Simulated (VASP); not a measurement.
# CoSi (P2_13) in VASP: a series of runs, part 2 of 2

VASP 6.6.1. Earlier steps stand in the parts before.

**4. Relaxation of the atoms, PBE (11.96 Å³/atom)**

INCAR

```
SYSTEM = CoSi
PREC = Accurate
ENCUT = 520
EDIFF = 1E-7
ISMEAR = 0
SIGMA = 0.1
LREAL = .FALSE.
LASPH = .TRUE.
NELM = 100
ALGO = Fast
ISIF = 2
LWAVE = .FALSE.
LCHARG = .FALSE.
GGA = PE
IBRION = 2
NSW = 50
EDIFFG = -0.01
```

KPOINTS

```
regular mesh
0
G
  8 8 8
  0 0 0
```

POSCAR

```
CoSi
1.0
    4.5738773796      0.0000000000      0.0000000000
    0.0000000000      4.5738773796      0.0000000000
    0.0000000000      0.0000000000      4.5738773796
Co Si
4 4
Direct
    0.1416904366      0.1416904366      0.1416904366
    0.3583095634      0.8583095634      0.6416904366
    0.6416904366      0.3583095634      0.8583095634
    0.8583095634      0.6416904366      0.3583095634
    0.8422442631      0.8422442631      0.8422442631
    0.6577557369      0.1577557369      0.3422442631
    0.3422442631      0.6577557369      0.1577557369
    0.1577557369      0.3422442631      0.6577557369
```

Potentials or basis: VASP PAW PBE potentials, release 64 (Co, Si).

On the command line:

```sh
cat potpaw_PBE.64/Co/POTCAR potpaw_PBE.64/Si/POTCAR > POTCAR
mpirun -np 1 vasp_std > vasp.out
```

OUTCAR:

```text
SYSTEM = CoSi
   PREC = Accurate
   ENCUT = 520
   EDIFF = 1E-7
   ISMEAR = 0
   LREAL = .FALSE.
   LASPH = .TRUE.
   NELM = 100
   ISIF = 2
   GGA = PE
   IBRION = 2
   NSW = 50
   EDIFFG = -0.01

 ion  position               nearest neighbor table
   1  0.142  0.142  0.142-   5 2.37   6 2.40   7 2.40   8 2.40   7 2.53   8 2.53   6 2.53   3 2.81
                             4 2.81   2 2.81   2 2.81   4 2.81   3 2.81
   2  0.358  0.858  0.642-   6 2.37   5 2.40   7 2.40   8 2.40   7 2.53   8 2.53   5 2.53   1 2.81
                             1 2.81   3 2.81   3 2.81   4 2.81   4 2.81
   3  0.642  0.358  0.858-   7 2.37   6 2.40   5 2.40   8 2.40   8 2.53   6 2.53   5 2.53   1 2.81
                             4 2.81   2 2.81   2 2.81   4 2.81   1 2.81
   4  0.858  0.642  0.358-   8 2.37   6 2.40   7 2.40   5 2.40   6 2.53   5 2.53   7 2.53   1 2.81
                             3 2.81   2 2.81   1 2.81   2 2.81   3 2.81
   5  0.842  0.842  0.842-   1 2.37   2 2.40   3 2.40   4 2.40   3 2.53   4 2.53   2 2.53   6 2.83
                             7 2.83   8 2.83   6 2.83   8 2.83   7 2.83
   6  0.658  0.158  0.342-   2 2.37   1 2.40   3 2.40   4 2.40   3 2.53   4 2.53   1 2.53   8 2.83
                             5 2.83   5 2.83   7 2.83   7 2.83   8 2.83
   7  0.342  0.658  0.158-   3 2.37   2 2.40   1 2.40   4 2.40   4 2.53   2 2.53   1 2.53   8 2.83
                             5 2.83   8 2.83   6 2.83   6 2.83   5 2.83
   8  0.158  0.342  0.658-   4 2.37   2 2.40   3 2.40   1 2.40   2 2.53   1 2.53   3 2.53   7 2.83
                             5 2.83   7 2.83   5 2.83   6 2.83   6 2.83

  LATTYP: Found a simple cubic cell.
 ALAT       =     4.5738773796

  Lattice vectors:

 A1 = (   4.5738773796,   0.0000000000,   0.0000000000)
 A2 = (   0.0000000000,   4.5738773796,   0.0000000000)
 A3 = (   0.0000000000,   0.0000000000,   4.5738773796)

Analysis of symmetry for initial positions (statically):
=====================================================================
 Subroutine PRICEL returns:
 Original cell was already a primitive cell.

 Routine SETGRP: Setting up the symmetry group for a
 simple cubic supercell.

 Subroutine GETGRP returns: Found 12 space group operations
 (whereof  3 operations were pure point group operations)
 out of a pool of 48 trial point group operations.

[... 163 lines left out ...]
  energy-cutoff  :      520.00
  volume of cell :       95.69
 maximum number of plane-waves:      2612
 NGX is ok and might be reduce to    36
   NGX = 17   NGY = 17   NGZ = 17

--------------------------------------- Ionic step        1  -------------------------------------------

 number of electron      52.0000007 magnetization

 Free energy of the ion-electron system (eV)
  ---------------------------------------------------
  ext. energy  EPLUGINS =         0.00000000
  ---------------------------------------------------
  free energy    TOTEN  =       -54.25233807 eV

  energy without entropy =      -54.24350173  energy(sigma->0) =      -54.24791990

------------------------ aborting loop because EDIFF is reached ----------------------------------------

  FORCE on cell =-STRESS in cart. coord.  units (eV):
  Direction    XX          YY          ZZ          XY          YZ          ZX
  --------------------------------------------------------------------------------------
  -------------------------------------------------------------------------------------
  Total      -10.0484426    -10.0484426    -10.0484426      0.0000000      0.0000000      0.0000000
  in kB     -168.2502756   -168.2502756   -168.2502756      0.0000000      0.0000000      0.0000000
  external PRESSURE =    -168.2502756 kB  Pullay stress =       0.0000000 kB
[... 197 lines left out ...]
--------------------------------------- Ionic step        6  -------------------------------------------

 number of electron      52.0000024 magnetization

 Free energy of the ion-electron system (eV)
  ---------------------------------------------------
  ext. energy  EPLUGINS =         0.00000000
  ---------------------------------------------------
  free energy    TOTEN  =       -54.25802510 eV

  energy without entropy =      -54.24889534  energy(sigma->0) =      -54.25346022

 E-fermi :  10.7290     XC(G=0): -12.3880

 val. band max:       10.7007003208   @ k =   0.1250   0.1250   0.1250
 cond. band min:      10.8160742573   @ k =   0.5000   0.3750   0.3750
 fundamental gap:      0.1153739365
 Fermi energy:        10.7289905037

 k-point     1 :       0.0000    0.0000    0.0000
  band No.  band energies     occupation
      1      -2.1847      2.00000
      2       2.9658      2.00000
      3       2.9658      2.00000
      4       2.9658      2.00000
      5       5.6648      2.00000
      6       5.6648      2.00000
[... 805 lines left out ...]
     30      12.4444      0.00000
     31      13.1925      0.00000

 [... further k-points ...]

------------------------ aborting loop because EDIFF is reached ----------------------------------------

  FORCE on cell =-STRESS in cart. coord.  units (eV):
  Direction    XX          YY          ZZ          XY          YZ          ZX
  --------------------------------------------------------------------------------------
  -------------------------------------------------------------------------------------
  Total       -9.7043634     -9.7043634     -9.7043634      0.0000000      0.0000000      0.0000000
  in kB     -162.4890433   -162.4890433   -162.4890433      0.0000000      0.0000000      0.0000000
  external PRESSURE =    -162.4890433 kB  Pullay stress =       0.0000000 kB
[... 23 lines left out ...]
  FREE ENERGIE OF THE ION-ELECTRON SYSTEM (eV)
  ---------------------------------------------------
  free  energy   TOTEN  =       -54.2580251024 eV

  energy  without entropy=      -54.2488953440  energy(sigma->0) =      -54.25346022

 reached required accuracy - stopping structural energy minimisation
```

CONTCAR:

```text
CoSi
   1.00000000000000
     4.5738773795999998    0.0000000000000000    0.0000000000000000
     0.0000000000000000    4.5738773795999998    0.0000000000000000
     0.0000000000000000    0.0000000000000000    4.5738773795999998
  Co              Si
     4     4
Direct
     0.1384054763689059    0.1384054763689059    0.1384054763689059
     0.3615945236310940    0.8615945236310941    0.6384054763689059
     0.6384054763689059    0.3615945236310940    0.8615945236310941
     0.8615945236310941    0.6384054763689059    0.3615945236310940
     0.8410769625731328    0.8410769625731328    0.8410769625731328
     0.6589230374268672    0.1589230374268673    0.3410769625731327
     0.3410769625731327    0.6589230374268672    0.1589230374268673
     0.1589230374268673    0.3410769625731327    0.6589230374268672

  0.00000000E+00  0.00000000E+00  0.00000000E+00
  0.00000000E+00  0.00000000E+00  0.00000000E+00
  0.00000000E+00  0.00000000E+00  0.00000000E+00
  0.00000000E+00  0.00000000E+00  0.00000000E+00
  0.00000000E+00  0.00000000E+00  0.00000000E+00
  0.00000000E+00  0.00000000E+00  0.00000000E+00
  0.00000000E+00  0.00000000E+00  0.00000000E+00
  0.00000000E+00  0.00000000E+00  0.00000000E+00
```

Run time: 15 min. Hardware: 1 thread of Oxide Virtual Turin-like, shared host; peak memory 0.24 GiB.

Results:

| Property | Result |
| --- | --- |
| Free energy | -54.2580 eV |
| Energy gained by relaxing | 0.7 meV/atom |
| Ionic steps | 6 |
| Pressure after relaxing | -16.2 GPa |
| Band gap on the k mesh | zero (bands 26 and 27 overlap by 0.18 eV) |

Forces on the atoms (eV/Å):
```
Co  -0.001 -0.001 -0.001
Co   0.001  0.001 -0.001
Co  -0.001  0.001  0.001
Co   0.001 -0.001  0.001
Si   0.001  0.001  0.001
Si  -0.001 -0.001  0.001
Si   0.001 -0.001 -0.001
Si  -0.001  0.001 -0.001
```

The path:
| step | energy change (eV) | largest force (eV/Å) | pressure (GPa) |
| --- | --- | --- | --- |
| 1 | 0.0000 | 0.0867 | -16.83 |
| 2 | -0.0019 | 0.0742 | -16.74 |
| 3 | -0.0046 | 0.0429 | -16.45 |
| 4 | -0.0048 | 0.0487 | -16.37 |
| 5 | -0.0056 | 0.0167 | -16.28 |
| 6 | -0.0057 | 0.0020 | -16.25 |

Final structure:
```
CELL_PARAMETERS angstrom
4.57388 0.00000 0.00000
0.00000 4.57388 0.00000
0.00000 0.00000 4.57388
ATOMIC_POSITIONS crystal
Co 0.13841 0.13841 0.13841
Co 0.36159 0.86159 0.63841
Co 0.63841 0.36159 0.86159
Co 0.86159 0.63841 0.36159
Si 0.84108 0.84108 0.84108
Si 0.65892 0.15892 0.34108
Si 0.34108 0.65892 0.15892
Si 0.15892 0.34108 0.65892
```

Caveat: the run has no spin polarisation. Spin polarisation is off, so any magnetic state and its effect on volume and gap are missing.

**5. Summary**

| task | cell | k mesh | cutoff (eV) | smearing | gap on the mesh (eV) | pressure (GPa) |
| --- | --- | --- | --- | --- | --- | --- |
| single point | a = 4.431, b = 4.431, c = 8.862 Å, 16 atoms, atomic positions A | 9 × 9 × 5 | 600 | gaussian 0.15 eV | none | -0.1 |
| relaxation of the atoms | atoms relaxed from a = 4.475 Å, 8 atoms, atomic positions B | 8 × 8 × 8 | 520 | gaussian 0.1 eV | none | -6.1 |
| relaxation of the atoms | atoms relaxed from a = 4.574 Å, 8 atoms, atomic positions C | 8 × 8 × 8 | 520 | gaussian 0.1 eV | none | -16.2 |

Alike in all rows: level PBE; potentials or basis VASP PAW PBE potentials, release 64 (Co, Si); no spin polarisation.

Caveats: the run has no spin polarisation.

Total energies depend on the potentials used, so only differences within one code and one set of settings carry meaning.
